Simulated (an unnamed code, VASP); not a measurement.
# Re in VASP and in the unnamed code

File INCAR:

```
PREC = Accurate ; ENCUT = 520
EDIFF = 1E-6 ; ISMEAR = 0
SIGMA = 0.1 ; LREAL = False
LASPH = True ; NELM = 150
ALGO = Normal ; ISIF = 2
LWAVE = False ; LCHARG = False
MAGMOM = 0 0 0 0 0 0 ; LORBIT = 11
LSORBIT = True ; GGA_COMPAT = False
LORBMOM = True ; LMAXMIX = 4
GGA = PE ; NBANDS = 26
```

The input KPOINTS:

```
regular mesh
0
Gamma
  18 18 10
```

POSCAR

```
Re
1.0
    2.7748870829      0.0000000000      0.0000000000
   -1.3874435415      2.4031227065      0.0000000000
    0.0000000000      0.0000000000      4.4841279362
Re
2
Direct
    0.3333333333      0.6666666667      0.2500000000
    0.6666666667      0.3333333333      0.7500000000
```

Input for the unnamed code:

```yaml
crystal:
  lattice:
    - [2.7748870829, 0.0, 0.0]
    - [-1.3874435415, 2.4031227065, 0.0]
    - [0.0, 0.0, 4.4841279362]
  atoms:
    - { symbol: Re, position: [0.3333333333, 0.6666666667, 0.25] }
    - { symbol: Re, position: [0.6666666667, 0.3333333333, 0.75] }
basis:
  ecutwfc: 420
kpoints:
  mp_grid: { grid: [18, 18, 10] }
  band_path:
    path:
      - [[0.0, 0.0, 0.0], [0.5, 0.0, 0.0], [0.33333333, 0.33333333, 0.0], [0.0, 0.0, 0.0], [0.0, 0.0, 0.5], [0.5, 0.0, 0.5], [0.33333333, 0.33333333, 0.5], [0.0, 0.0, 0.5]]
      - [[0.5, 0.0, 0.5], [0.5, 0.0, 0.0]]
      - [[0.33333333, 0.33333333, 0.5], [0.33333333, 0.33333333, 0.0]]
    npoints: 10
hamiltonian:
  xc: pbe
scf:
  occupations: { method: gaussian, width: 0.1 }
output:
  forces: true
  stress: true
  eigenvalues: true
  populations: true
  dos: { projected: true, de: 0.02 }
  bader: false
  write_density: true
  write_potential: true
  elf: true
  volumetric_format: npy
magnetization:
  noncollinear: true
  spin_orbit: true
```

Alike in both runs: task single point; functional PBE; k mesh 18 × 18 × 10; occupations gaussian, width 0.1 eV; non-collinear spin, spin-orbit coupling.

```csv
,VASP,unnamed code
version,VASP 6.6.1,unnamed code
potentials or method,"VASP PAW PBE potentials, release 64 (Re)","plane waves, PAW"
plane-wave cutoff (eV),520,420
valence electrons in the cell,14,30
```

|  | VASP | unnamed code | unnamed code less VASP |
| --- | --- | --- | --- |
| pressure (GPa) | 0.1 | 0.5 | +0.40 |
| traceless stress, the component that is largest in VASP (GPa) | -0.58 | -0.46 | +0.119 |

VASP's potentials hold 14 valence electrons a cell and the unnamed code's 30, so a difference there can come from the potentials and not from the codes.

Time and hardware:

|  | VASP | unnamed code |
| --- | --- | --- |
| wall time | not given | 65 s |
| run on | 1 core | 1 thread |
| processor | Intel Xeon Platinum 8559C (Emerald Rapids) | Arm Neoverse V1 |
| launch command | `mpirun -np 1 vasp_ncl > vasp.out` | `dft run input.yaml --threads 1 --pin off --max-ram 2560MiB --backend cpu --events-out ev --progress --plain --runs-dir out` |

Each time is that of a single run on a host shared with other jobs, which can slow it. A time includes anything else that the run computed. The unnamed code was a development build. These times show the scale of the cost.
